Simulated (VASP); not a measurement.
Write the native input for VASP 6.6.1 that does the following.

| Item | Value |
| --- | --- |
| Task | relaxation of cell and atoms |
| Functional | PBE |
| Potentials or basis | VASP PAW PBE potentials, release 64 (Rh_pv) |
| Cutoff | 500 eV |
| k mesh | 17 × 17 × 17 |
| Occupations | fermi-dirac, width 1 eV |
| Spin | no spin polarisation |
| Dipole correction | no |
| Further INCAR settings | ALGO = Normal; EDIFF = 1e-07; IBRION = 2; EDIFFG = -0.005; NSW = 80; ISIF = 3 |

The structure of Rh lies in POSCAR:

```
Rh
1.0
    0.0000000000      1.9029861000      1.9029861000
    1.9029861000      0.0000000000      1.9029861000
    1.9029861000      1.9029861000      0.0000000000
Rh
1
Direct
    0.0000000000      0.0000000000      0.0000000000
```

These files were run (other wordings do the same):

INCAR

```
SYSTEM = Rh
PREC = Accurate ; ENCUT = 500
EDIFF = 1E-7 ; ISMEAR = -1
SIGMA = 1.0 ; LREAL = .False.
LASPH = .True. ; NELM = 120
ALGO = Normal ; ISIF = 3
LWAVE = .False. ; LCHARG = .False.
GGA = PE ; IBRION = 2
NSW = 80 ; EDIFFG = -0.005
GGA_COMPAT = .False. ; NELMIN = 4
```

KPOINTS

```
Automatic mesh
0
Gamma
  17 17 17
  0 0 0
```

Potentials or basis: VASP PAW PBE potentials, release 64 (Rh_pv).

Run with:

```console
$ cat potpaw_PBE.64/Rh_pv/POTCAR > POTCAR
$ mpirun -np 1 vasp_std > vasp.out
```

It gave:

```
Relaxed volume                        : 15.99 Å³/atom
Relaxed cell                          : a = 2.828 Å, b = 2.828 Å, c = 2.828 Å, α = 60.00°, β = 60.00°, γ = 60.00°
Space group after relaxing (to 0.1 Å) : Fm-3m (No. 225)
Energy gained by relaxing             : 181.4 meV/atom
Ionic steps                           : 19
Pressure after relaxing               : 0.0 GPa
Band gap on the k mesh                : zero (an odd number of electrons rules out a gap without spin polarisation)
```

Caveat: the volume moved by over 15 % at a fixed basis, so the end points are rough; so wide a smearing shifts energies and pressures.

It took 4.8 min on 1 thread of Intel Xeon 8259CL (shared host), peak memory 0.16 GiB.
